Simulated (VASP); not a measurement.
# AlNi (Pmmm) in VASP: notebook, part 2 of 2

VASP 6.6.1. The steps go on from the part before.

## Step 3: Single point, PBE (normal strain along x -0.0733, normal strain along y +0.0367)

Contents of INCAR:

```
  PREC = Accurate
  ENCUT = 520
  EDIFF = 1E-7
  ISMEAR = 0
  SIGMA = 0.15
  LREAL = False
  LASPH = True
  NELM = 100
  ALGO = Fast
  ISIF = 2
  LWAVE = False
  LCHARG = True
  GGA = PE
  LELF = True
  LVHAR = True
  NBANDS = 14
```

Contents of KPOINTS:

```
Automatic mesh
0
Gamma
  16 16 16
```

Contents of POSCAR:

```
AlNi
1.0
    1.8929072105     -1.8928758863      0.0000000000
    2.1175930285      2.1175654224      0.0000000000
    0.0000000000      0.0000000000      2.9004437058
Al Ni
1 1
Direct
    0.0000000000      0.0000000000      0.0000000000
    0.5000000000      0.5000000000      0.5000000000
```

Potentials or basis: VASP PAW PBE potentials, release 64 (Al, Ni).

Command:

```sh
$ cat potpaw_PBE.64/Al/POTCAR potpaw_PBE.64/Ni/POTCAR > POTCAR
$ mpirun -np 1 vasp_std > vasp.out
```

OUTCAR:

```text
PREC = Accurate
   ENCUT = 520
   EDIFF = 1E-7
   ISMEAR = 0
   LREAL = False
   LASPH = True
   NELM = 100
   ISIF = 2
   GGA = PE

 ion  position               nearest neighbor table
   1  0.000  0.000  0.000-   2 2.48   2 2.48   2 2.48   2 2.48   2 2.48   2 2.48   2 2.48   2 2.48

   2  0.500  0.500  0.500-   1 2.48   1 2.48   1 2.48   1 2.48   1 2.48   1 2.48   1 2.48   1 2.48

  LATTYP: Found a simple monoclinic cell.
 ALAT       =     2.6769528999
 B/A-ratio  =     1.0834870146
 C/A-ratio  =     1.1187007661
 COS(beta)  =    -0.0000147925

  Lattice vectors:

 A1 = (   1.8929072105,  -1.8928758863,   0.0000000000)
 A2 = (   0.0000000000,   0.0000000000,   2.9004437058)
 A3 = (  -2.1175930285,  -2.1175654224,   0.0000000000)

Analysis of symmetry for initial positions (statically):
=====================================================================
 Subroutine PRICEL returns:
 Original cell was already a primitive cell.

 Routine SETGRP: Setting up the symmetry group for a
 simple monoclinic supercell.

 Subroutine GETGRP returns: Found  4 space group operations
 (whereof  4 operations were pure point group operations)
 out of a pool of  4 trial point group operations.

The static configuration has the point symmetry C_2h.

Analysis of symmetry for dynamics (positions and initial velocities):
=====================================================================
 Subroutine PRICEL returns:
 Original cell was already a primitive cell.

 Routine SETGRP: Setting up the symmetry group for a
 simple monoclinic supercell.

 Subroutine GETGRP returns: Found  4 space group operations
 (whereof  4 operations were pure point group operations)
 out of a pool of  4 trial point group operations.

The dynamic configuration has the point symmetry C_2h.

 Subroutine INISYM returns: Found  4 space group operations
 (whereof  4 operations are pure point group operations),
 and found     1 'primitive' translations

[... 125 lines left out ...]
 non-spin polarized calculation
 RMM-DIIS sequential band-by-band and
 Gauss-broadening in eV      SIGMA  =   0.15
  energy-cutoff  :      520.00
  volume of cell :       23.25
 maximum number of plane-waves:       644
   NGX =  9   NGY = 11   NGZ = 11

 number of electron      12.9999992 magnetization

 Free energy of the ion-electron system (eV)
  ---------------------------------------------------
  ext. energy  EPLUGINS =         0.00000000
  ---------------------------------------------------
  free energy    TOTEN  =       -10.47558782 eV

  energy without entropy =      -10.46549934  energy(sigma->0) =      -10.47054358

 E-fermi :  10.4089     XC(G=0): -12.1832

 val. band max:       10.4014231220   @ k =  -0.2500   0.3750   0.4375
 cond. band min:      10.4121716872   @ k =  -0.0625   0.3125   0.2500
 fundamental gap:      0.0107485652
 Fermi energy:        10.4089465061

 k-point     1 :       0.0000    0.0000    0.0000
  band No.  band energies     occupation
      1      -0.9514      2.00000
      2       6.9780      2.00000
      3       7.0406      2.00000
      4       8.6222      2.00000
      5       8.8755      2.00000
      6       8.9498      2.00000
      7      14.3480      0.00000
      8      15.4332      0.00000
      9      18.0836      0.00000
     10      18.5304      0.00000
     11      18.6735      0.00000
     12      25.1275      0.00000
     13      30.1932      0.00000
     14      32.2547      0.00000
[... 377 lines left out ...]
      1      -0.5535      2.00000
      2       7.0510      2.00000
      3       7.1108      2.00000
      4       8.6152      2.00000
      5       8.6511      2.00000
      6       8.7823      2.00000
      7      14.1422      0.00000
      8      15.5258      0.00000
      9      15.9589      0.00000
     10      18.6776      0.00000
     11      20.7285      0.00000
     12      27.1885      0.00000
     13      28.6112      0.00000
     14      29.4644      0.00000

 [... further k-points ...]

------------------------ aborting loop because EDIFF is reached ----------------------------------------

  FORCE on cell =-STRESS in cart. coord.  units (eV):
  Direction    XX          YY          ZZ          XY          YZ          ZX
  --------------------------------------------------------------------------------------
  -------------------------------------------------------------------------------------
  Total        1.3421610      1.3426874      0.6804107     -0.8230905      0.0000000      0.0000000
  in kB       92.4816088     92.5178778     46.8837030    -56.7150490      0.0000000      0.0000000
  external PRESSURE =      77.2943965 kB  Pullay stress =       0.0000000 kB

 VOLUME and BASIS-vectors are now :
 -----------------------------------------------------------------------------
  energy-cutoff  :      520.00
  volume of cell :       23.25
      direct lattice vectors                 reciprocal lattice vectors
     1.892907210 -1.892875886  0.000000000     0.264144420 -0.264147864  0.000000000
     2.117593028  2.117565422  0.000000000     0.236116721  0.236120628  0.000000000
     0.000000000  0.000000000  2.900443706     0.000000000  0.000000000  0.344774835

 POSITION                                       TOTAL-FORCE (eV/Angst)
 -----------------------------------------------------------------------------------
      0.00000      0.00000      0.00000         0.000000      0.000000      0.000000
      2.00525      0.11234      1.45022         0.000000      0.000000      0.000000
 -----------------------------------------------------------------------------------
    total drift:                                0.000000      0.000000      0.000000

  FREE ENERGIE OF THE ION-ELECTRON SYSTEM (eV)
  ---------------------------------------------------
  free  energy   TOTEN  =       -10.4755878186 eV

  energy  without entropy=      -10.4654993437  energy(sigma->0) =      -10.47054358
```

stdout:

```text
POSCAR found type information on POSCAR AlNi
 POSCAR found :  2 types and       2 ions
 scaLAPACK will be used
 LDA part: xc-table for (Slater+PW92), standard interpolation
 POSCAR, INCAR and KPOINTS ok, starting setup
 FFT: planning ... GRIDC
 FFT: planning ... GRID_SOFT
 FFT: planning ... GRID
[... 15 lines left out ...]
WARNING in EDDRMM: call to ZHEGV failed, returncode =   8  4     13
 num prob WARNING in EDDRMM: call to ZHEGV failed, returncode =   8  4     14
WARNING in EDDRMM: call to ZHEGV failed, returncode =   6  3     13
WARNING in EDDRMM: call to ZHEGV failed, returncode =   8  4     12
WARNING in EDDRMM: call to ZHEGV failed, returncode =   8  4     14
WARNING in EDDRMM: call to ZHEGV failed, returncode =   6  3     13
WARNING in EDDRMM: call to ZHEGV failed, returncode =   8  4     14
WARNING in EDDRMM: call to ZHEGV failed, returncode =   6  3     13
WARNING in EDDRMM: call to ZHEGV failed, returncode =   6  3     13
WARNING in EDDRMM: call to ZHEGV failed, returncode =   8  4     14
```

Run time: 9.9 min. Hardware: 1 thread of Oxide Virtual Turin-like, shared host; peak memory 0.44 GiB.

Results:

```
Free energy            : -10.4756 eV
Pressure               : 7.7 GPa
Band gap on the k mesh : zero (an odd number of electrons rules out a gap without spin polarisation)
```

Levels at points of the mesh, in eV from the Fermi level:
| k point | band 4 | band 5 | band 6 | band 7 | band 8 | band 9 | band 10 | band 11 |
| --- | --- | --- | --- | --- | --- | --- | --- | --- |
| (0.00, 0.00, 0.00) | -1.79 | -1.53 | -1.46 | 3.94 | 5.02 | 7.67 | 8.12 | 8.26 |
| (0.50, 0.00, 0.00) | -2.62 | -2.44 | -1.63 | -0.19 | 8.35 | 8.87 | 9.88 | 10.50 |
| (0.00, 0.50, 0.00) | -2.44 | -1.98 | -1.40 | -1.04 | 8.14 | 9.41 | 10.17 | 12.33 |
| (0.50, 0.50, 0.00) | -2.53 | -2.31 | -2.16 | -1.10 | 1.82 | 2.73 | 12.26 | 14.41 |
| (0.00, 0.00, 0.50) | -2.62 | -1.97 | -1.46 | -0.79 | 7.94 | 8.51 | 9.62 | 12.43 |
| (0.50, 0.00, 0.50) | -2.43 | -2.40 | -2.31 | -0.98 | 2.04 | 3.03 | 11.52 | 13.95 |
| (0.00, 0.50, 0.50) | -3.31 | -1.89 | -1.87 | -1.22 | 0.92 | 2.00 | 14.39 | 16.33 |
| (0.50, 0.50, 0.50) | -1.16 | -0.92 | 1.92 | 2.00 | 2.16 | 3.86 | 3.99 | 4.73 |

Caveat: the cell differs from its parent crystal (normal strain along x -0.0733, normal strain along y +0.0367); the cell stands under pressure.

## Step 4: Single point, PBE (normal strain along x -0.0733, normal strain along y +0.0733)

Contents of INCAR:

```
PREC = Accurate
ENCUT = 520
EDIFF = 1E-6
ISMEAR = 0
SIGMA = 0.15
LREAL = False
LASPH = True
NELM = 80
ALGO = Fast
ISIF = 2
LWAVE = False
LCHARG = False
GGA = PE
NBANDS = 14
```

Contents of KPOINTS:

```
regular mesh
0
Gamma
  16 16 16
```

Edit POSCAR of step 3 so:

```diff
@@ -3,3 +3,3 @@
     1.8929072105     -1.8928758863      0.0000000000
-    2.1175930285      2.1175654224      0.0000000000
+    2.1923521279      2.1923257590      0.0000000000
     0.0000000000      0.0000000000      2.9004437058
```

Command:

```sh
$ cat potpaw_PBE.64/Al/POTCAR potpaw_PBE.64/Ni/POTCAR > POTCAR
$ mpirun -np 1 vasp_std > vasp.out
```

Run time: 8.6 min. Hardware: 1 thread of Oxide Virtual Turin-like, shared host; peak memory 0.45 GiB.

Results (log left out):

- Free energy: -10.4774 eV
- Pressure: 1.7 GPa
- Band gap on the k mesh: zero (an odd number of electrons rules out a gap without spin polarisation)

Stress tensor (GPa, compression positive):
```
 3.26 -6.15  0.00
-6.15  3.26  0.00
 0.00  0.00 -1.44
```

Levels at points of the mesh, in eV from the Fermi level:
```csv
k point,band 3,band 4,band 5,band 6,band 7,band 8,band 9,band 10,band 11,band 12
"(0.00, 0.00, 0.00)",-3.20,-1.73,-1.47,-1.33,3.11,5.29,7.19,8.26,8.38,14.36
"(0.50, 0.00, 0.00)",-2.64,-2.60,-2.27,-1.56,-0.11,8.12,8.23,9.72,10.14,11.46
"(0.00, 0.50, 0.00)",-2.88,-2.27,-1.83,-1.29,-1.16,8.13,9.55,9.94,12.49,12.58
"(0.50, 0.50, 0.00)",-3.15,-2.41,-2.17,-2.00,-1.13,1.75,2.44,12.20,14.23,14.96
"(0.00, 0.00, 0.50)",-2.83,-2.64,-1.83,-1.40,-0.68,7.65,7.73,8.87,12.70,13.14
"(0.50, 0.00, 0.50)",-2.58,-2.41,-2.27,-2.15,-0.89,2.17,3.04,10.72,13.29,13.46
"(0.00, 0.50, 0.50)",-3.50,-3.18,-1.76,-1.73,-1.22,0.81,1.76,14.32,15.96,16.59
"(0.50, 0.50, 0.50)",-4.03,-1.15,-0.84,1.93,2.10,2.22,3.60,3.71,4.45,5.15
```

Caveat: the cell differs from its parent crystal (normal strain along x -0.0733, normal strain along y +0.0733).

## Step 5: The runs side by side

| cell | further INCAR settings | gap on the mesh (eV) | pressure (GPa) |
| --- | --- | --- | --- |
| a = 2.571, b = 3.100, c = 2.900 Å, 2 atoms | ALGO = Fast; EDIFF = 1e-06; NBANDS = 14 | none | 10.0 |
| a = 2.677, b = 2.995, c = 2.900 Å, 2 atoms | ALGO = Fast; EDIFF = 1e-07; NBANDS = 14 | none | 7.7 |
| a = 2.677, b = 3.100, c = 2.900 Å, 2 atoms | ALGO = Fast; EDIFF = 1e-06; NBANDS = 14 | none | 1.7 |

Alike in all rows: task single point; level PBE; potentials or basis VASP PAW PBE potentials, release 64 (Al, Ni); no spin polarisation; k mesh 16 × 16 × 16; cutoff (eV) 520; smearing gaussian 0.15 eV.

Caveats: the stress differs along the axes, from 3 to 13 GPa (at least some runs); the cell stands under pressure (at least some runs).

Absolute energies hang on the potentials; compare differences alone.
